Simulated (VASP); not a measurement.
# SiGe (Pmna) in VASP: single point with PBE

Aim: the single point of SiGe with PBE.

All numbers are computed with VASP 6.6.1; they aren't measurements. Logs are shortened: lines on timing, memory, paths and dates and some standing lists are left out, and cuts for length are marked.

### 1 The cell of the first run

It takes space group Pmna (No. 53, orthorhombic). Conventional cell: a = 4.074 Å, b = 7.865 Å, c = 5.762 Å, α = 90.00°, β = 90.00°, γ = 90.00°. Within 3.2 Å of Si (site symmetry m) lie 3 Si at 2.39 to 2.45 Å and 1 Ge at 2.45 Å. Ge (site symmetry m) has 1 Si at 2.45 Å and 3 Ge at 2.51 to 2.52 Å within 3.2 Å.

### 2 Single point, PBE

File INCAR:

```
  PREC = Accurate
  ENCUT = 410
  EDIFF = 1E-6
  ISMEAR = 0
  SIGMA = 0.03
  LREAL = False
  LASPH = True
  NELM = 120
  ALGO = Normal
  ISIF = 2
  LWAVE = False
  LCHARG = True
  GGA = PE
  LELF = True
  LVHAR = True
  NBANDS = 46
  GGA_COMPAT = False
```

File KPOINTS:

```
regular mesh
0
Gamma
  6 6 4
```

File POSCAR:

```
SiGe
1.0
    4.0740339396      0.0000000000      0.0000000000
    0.0000000000      5.7615540354      0.0000000000
    0.0000000000      0.0000000000      7.8653749528
Si Ge
4 4
Direct
    0.0000000000      0.0070990729      0.0030350055
    0.5000000000      0.2429009271      0.0030350055
    0.5000000000      0.5070990729      0.2381157357
    0.0000000000      0.7429009271      0.2381157357
    0.0000000000     -0.0036766226      0.4883669983
    0.5000000000      0.2536766226      0.4883669983
    0.5000000000      0.4963233774      0.7527837429
    0.0000000000      0.7536766226      0.7527837429
```

Potentials or basis: VASP PAW PBE potentials, release 64 (Si, Ge_d).

Command:

```
$ cat potpaw_PBE.64/Si/POTCAR potpaw_PBE.64/Ge_d/POTCAR > POTCAR
$ mpirun -np 1 vasp_std > vasp.out
```

OUTCAR:

```text
PREC = Accurate
   ENCUT = 410
   EDIFF = 1E-6
   ISMEAR = 0
   LREAL = False
   LASPH = True
   NELM = 120
   ISIF = 2
   GGA = PE

 ion  position               nearest neighbor table
   1  0.000  0.007  0.003-   4 2.39   2 2.45   2 2.45   8 2.45
   2  0.500  0.243  0.003-   3 2.39   1 2.45   1 2.45   7 2.45
   3  0.500  0.507  0.238-   2 2.39   4 2.45   4 2.45   6 2.45
   4  0.000  0.743  0.238-   1 2.39   3 2.45   3 2.45   5 2.45
   5  0.000  0.996  0.488-   4 2.45   8 2.51   6 2.52   6 2.52
   6  0.500  0.254  0.488-   3 2.45   7 2.51   5 2.52   5 2.52
   7  0.500  0.496  0.753-   2 2.45   6 2.51   8 2.52   8 2.52
   8  0.000  0.754  0.753-   1 2.45   5 2.51   7 2.52   7 2.52

  LATTYP: Found a simple orthorhombic cell.
 ALAT       =     4.0740339396
 B/A-ratio  =     1.4142135586
 C/A-ratio  =     1.9306110527

  Lattice vectors:

 A1 = (   4.0740339396,   0.0000000000,   0.0000000000)
 A2 = (   0.0000000000,   5.7615540354,   0.0000000000)
 A3 = (   0.0000000000,   0.0000000000,   7.8653749528)

Analysis of symmetry for initial positions (statically):
=====================================================================
 Subroutine PRICEL returns:
 Original cell was already a primitive cell.

 Routine SETGRP: Setting up the symmetry group for a
 simple orthorhombic supercell.

 Subroutine GETGRP returns: Found  8 space group operations
 (whereof  2 operations were pure point group operations)
 out of a pool of  8 trial point group operations.

The static configuration has the point symmetry C_1h.
 The point group associated with its full space group is D_2h.

Analysis of symmetry for dynamics (positions and initial velocities):
=====================================================================
 Subroutine PRICEL returns:
 Original cell was already a primitive cell.

 Routine SETGRP: Setting up the symmetry group for a
 simple orthorhombic supercell.

 Subroutine GETGRP returns: Found  8 space group operations
 (whereof  2 operations were pure point group operations)
 out of a pool of  8 trial point group operations.

The dynamic configuration has the point symmetry C_1h.
 The point group associated with its full space group is D_2h.

 Subroutine INISYM returns: Found  8 space group operations
 (whereof  2 operations are pure point group operations),
 and found     1 'primitive' translations

----------------------------------------------------------------------------------------

                                     Primitive cell

  volume of cell :     184.6221

  direct lattice vectors                    reciprocal lattice vectors
     4.074033940  0.000000000  0.000000000     0.245456963  0.000000000  0.000000000
     0.000000000  5.761554035  0.000000000     0.000000000  0.173564284  0.000000000
     0.000000000  0.000000000  7.865374953     0.000000000  0.000000000  0.127139520

  length of vectors
     4.074033940  5.761554035  7.865374953     0.245456963  0.173564284  0.127139520

  position of ions in fractional coordinates (direct lattice)
     0.000000000  0.007099073  0.003035006
     0.500000000  0.242900927  0.003035006
     0.500000000  0.507099073  0.238115736
     0.000000000  0.742900927  0.238115736
     0.000000000  0.996323377  0.488366998
     0.500000000  0.253676623  0.488366998
     0.500000000  0.496323377  0.752783743
     0.000000000  0.753676623  0.752783743

  ion indices of the primitive-cell ions
   primitive index   ion index
                 1           1
                 2           2
                 3           3
                 4           4
                 5           5
                 6           6
                 7           7
                 8           8

----------------------------------------------------------------------------------------

 KPOINTS: regular mesh

Automatic generation of k-mesh.
 Grid dimensions read from file:
 generate k-points for:    6    6    4

 Generating k-lattice:

  Cartesian coordinates                     Fractional coordinates (reciprocal lattice)
     0.040909494  0.000000000  0.000000000     0.166666667  0.000000000  0.000000000
     0.000000000  0.028927381  0.000000000     0.000000000  0.166666667  0.000000000
     0.000000000  0.000000000  0.031784880     0.000000000  0.000000000  0.250000000

  Length of vectors
     0.040909494  0.028927381  0.031784880

  Shift w.r.t. Gamma in fractional coordinates (k-lattice)
     0.000000000  0.000000000  0.000000000

 Subroutine IBZKPT returns following result:
 ===========================================

 Found     48 irreducible k-points:

 Following reciprocal coordinates:
            Coordinates               Weight
  0.000000  0.000000  0.000000      1.000000
  0.166667  0.000000  0.000000      2.000000
  0.333333  0.000000  0.000000      2.000000
  0.500000  0.000000  0.000000      1.000000
  0.000000  0.166667  0.000000      2.000000
  0.166667  0.166667  0.000000      4.000000
[... 16 lines left out ...]
  0.333333  0.166667  0.250000      8.000000
  0.500000  0.166667  0.250000      4.000000
 [... further k-points ...]
   k-points           NKPTS =     48   k-points in BZ     NKDIM =     48   number of bands    NBANDS=     46
   number of dos      NEDOS =    301   number of ions     NIONS =      8
   total plane-waves  NPLWV =  60480
   dimension x,y,z NGX =    28 NGY =   40 NGZ =   54
   dimension x,y,z NGXF=    56 NGYF=   80 NGZF=  108
   ions per type =               4   4
   NGX,Y,Z   is equivalent  to a cutoff of  11.43, 11.54, 11.41 a.u.
   NGXF,Y,Z  is equivalent  to a cutoff of  22.85, 23.08, 22.83 a.u.
 SYSTEM =  unknown system
   PREC   = accura    normal or accurate (medium, high low for compatibility)
   ISTART =      0    job   : 0-new  1-cont  2-samecut
   ICHARG =      2    charge: 1-file 2-atom 10-const
   ISPIN  =      1    spin polarized calculation?
   LNONCOLLINEAR =      F non collinear calculations
   LSORBIT =      F    spin-orbit coupling
   LASPH  =      T    aspherical Exc in radial PAW
   ENCUT  =  410.0 eV  30.13 Ry    5.49 a.u.   6.73  9.51 12.99*2*pi/ulx,y,z
   NELM   =    120;   NELMIN=  2; NELMDL= -5     # of ELM steps
   EDIFF  = 0.1E-05   stopping-criterion for ELM
   LREAL  =      F    real-space projection
   EDIFFG = 0.1E-04   stopping-criterion for IOM
   NSW    =      0    number of steps for IOM
   IBRION =     -1    ionic relax: 0-MD 1-quasi-New 2-CG
   NFREE  =      0    steps in history (QN), initial steepest desc. (CG)
   ISIF   =      2    stress and relaxation
   ISYM   =      2    0-nonsym 1-usesym 2-fastsym
   POTIM  = 0.5000    time-step for ionic-motion
   TEBEG  =    0.0;   TEEND  =   0.0 temperature during run
   PSTRESS=    0.0 pullay stress
   NELECT =      72.0000    total number of electrons
   NUPDOWN=      -1.0000    fix difference up-down
   EMIN   =  10.00;   EMAX   =-10.00  energy-range for DOS
   EFERMI =   0.00;   METHOD = LEGACY
   ISMEAR =     0;   SIGMA  =   0.03  broadening in eV -4-tet -1-fermi 0-gaus
   EFERMI_NEDOS =   21; number of points for ismear=-14 and -15
   IALGO  =     38    algorithm
   IMIX   =      4    mixing-type and parameters
     AMIX     =   0.40;   BMIX     =  1.00
     AMIX_MAG =   1.60;   BMIX_MAG =  1.00
  volume/ion in A,a.u.               =      23.08       155.74
  Fermi-wavevector in a.u.,A,eV,Ry     =   1.196073  2.260251 19.464374  1.430591
  Thomas-Fermi vector in A             =   2.332023
   LORBIT       =      0    0 simple, 1 ext, 2 COOP (PROOUT), +10 PAW based schemes
   GGA     = PE    functional components
   LHFCALC =     F    Hartree Fock is set to
   AEXX    =    0.0000 exact exchange contribution
   IVDW    =     0    specifies the selected vdW correction
   LEPSILON=     F    determine dielectric tensor
   LRPA    =     F    only Hartree local field effects (RPA)
 non-spin polarized calculation
 Gauss-broadening in eV      SIGMA  =   0.03
  energy-cutoff  :      410.00
  volume of cell :      184.62
 maximum number of plane-waves:      3510
 NGX is ok and might be reduce to    28
   NGX = 13   NGY = 19   NGZ = 25

 number of electron      71.9999975 magnetization

 Free energy of the ion-electron system (eV)
  ---------------------------------------------------
  ext. energy  EPLUGINS =         0.00000000
  ---------------------------------------------------
  free energy    TOTEN  =       -39.48205038 eV

  energy without entropy =      -39.48205029  energy(sigma->0) =      -39.48205033

 E-fermi :   4.9004     XC(G=0):  -9.3495

 val. band max:        4.8158718908   @ k =   0.0000   0.0000   0.0000
 cond. band min:       4.9882618702   @ k =   0.0000   0.5000   0.0000
 fundamental gap:      0.1723899794
 Fermi energy:         4.9003515362

 k-point     1 :       0.0000    0.0000    0.0000
  band No.  band energies     occupation
      1     -19.8493      2.00000
      2     -19.8441      2.00000
      3     -19.8316      2.00000
      4     -19.7935      2.00000
      5     -19.7806      2.00000
      6     -19.7691      2.00000
[... 38 lines left out ...]
     45       9.1405      0.00000
     46       9.1912      0.00000

 k-point     2 :       0.1667    0.0000    0.0000
  band No.  band energies     occupation
      1     -19.8533      2.00000
      2     -19.8442      2.00000
      3     -19.8302      2.00000
      4     -19.7963      2.00000
      5     -19.7807      2.00000
      6     -19.7590      2.00000
[... 38 lines left out ...]
     45       7.9048      0.00000
     46       8.1131      0.00000

 k-point     3 :       0.3333    0.0000    0.0000
  band No.  band energies     occupation
      1     -19.8538      2.00000
      2     -19.8450      2.00000
      3     -19.8194      2.00000
      4     -19.7996      2.00000
      5     -19.7840      2.00000
      6     -19.7705      2.00000
[... 1018 lines left out ...]
     45       9.1971      0.00000
     46       9.6084      0.00000

 k-point    24 :       0.5000    0.1667    0.2500
  band No.  band energies     occupation
      1     -19.8484      2.00000
      2     -19.8484      2.00000
      3     -19.8063      2.00000
      4     -19.8063      2.00000
      5     -19.7828      2.00000
      6     -19.7828      2.00000
[... 38 lines left out ...]
     45       9.6662      0.00000
     46       9.6829      0.00000

 [... further k-points ...]
[... 5 lines left out ...]
  --------------------------------------------------------------------------------------
  -------------------------------------------------------------------------------------
  Total       -5.8296332     -5.2479396     -0.7236453      0.0000000      0.0000000      0.0000000
  in kB      -50.5903988    -45.5423774     -6.2798981      0.0000000      0.0000000      0.0000000
  external PRESSURE =     -34.1375581 kB  Pullay stress =       0.0000000 kB

 VOLUME and BASIS-vectors are now :
 -----------------------------------------------------------------------------
  energy-cutoff  :      410.00
  volume of cell :      184.62
      direct lattice vectors                 reciprocal lattice vectors
     4.074033940  0.000000000  0.000000000     0.245456963  0.000000000  0.000000000
     0.000000000  5.761554035  0.000000000     0.000000000  0.173564284  0.000000000
     0.000000000  0.000000000  7.865374953     0.000000000  0.000000000  0.127139520

 POSITION                                       TOTAL-FORCE (eV/Angst)
 -----------------------------------------------------------------------------------
      0.00000      0.04090      0.02387         0.000000     -0.001240     -0.001471
      2.03702      1.39949      0.02387         0.000000      0.001240     -0.001471
      2.03702      2.92168      1.87287         0.000000     -0.001240      0.001471
      0.00000      4.28026      1.87287         0.000000      0.001240      0.001471
      0.00000      5.74037      3.84119         0.000000     -0.003775      0.000865
      2.03702      1.46157      3.84119         0.000000      0.003775      0.000865
      2.03702      2.85959      5.92093         0.000000     -0.003775     -0.000865
      0.00000      4.34235      5.92093        -0.000000      0.003775     -0.000865
 -----------------------------------------------------------------------------------
    total drift:                                0.000000     -0.000000      0.000041

  FREE ENERGIE OF THE ION-ELECTRON SYSTEM (eV)
  ---------------------------------------------------
  free  energy   TOTEN  =       -39.4820503774 eV

  energy  without entropy=      -39.4820502912  energy(sigma->0) =      -39.48205033
```

It took 3.6 min on 1 thread of Oxide Virtual Turin-like, shared host; peak memory 0.33 GiB.

What came out:

```yaml
Free_energy: -39.4821 eV
Pressure: -3.4 GPa
Largest_force: 0.004 eV/Å
Band_gap_on_the_k_mesh: 0.17 eV (least direct gap 0.41 eV)
```

Forces in eV/Å, atoms in the order of the input:
```
Si   0.000 -0.001 -0.001
Si   0.000  0.001 -0.001
Si   0.000 -0.001  0.001
Si   0.000  0.001  0.001
Ge   0.000 -0.004  0.001
Ge   0.000  0.004  0.001
Ge   0.000 -0.004 -0.001
Ge   0.000  0.004 -0.001
```

Caveat: the cell stands under tension; semilocal functionals underestimate gaps, and a narrow one can read as zero. A k mesh can miss the band edges.
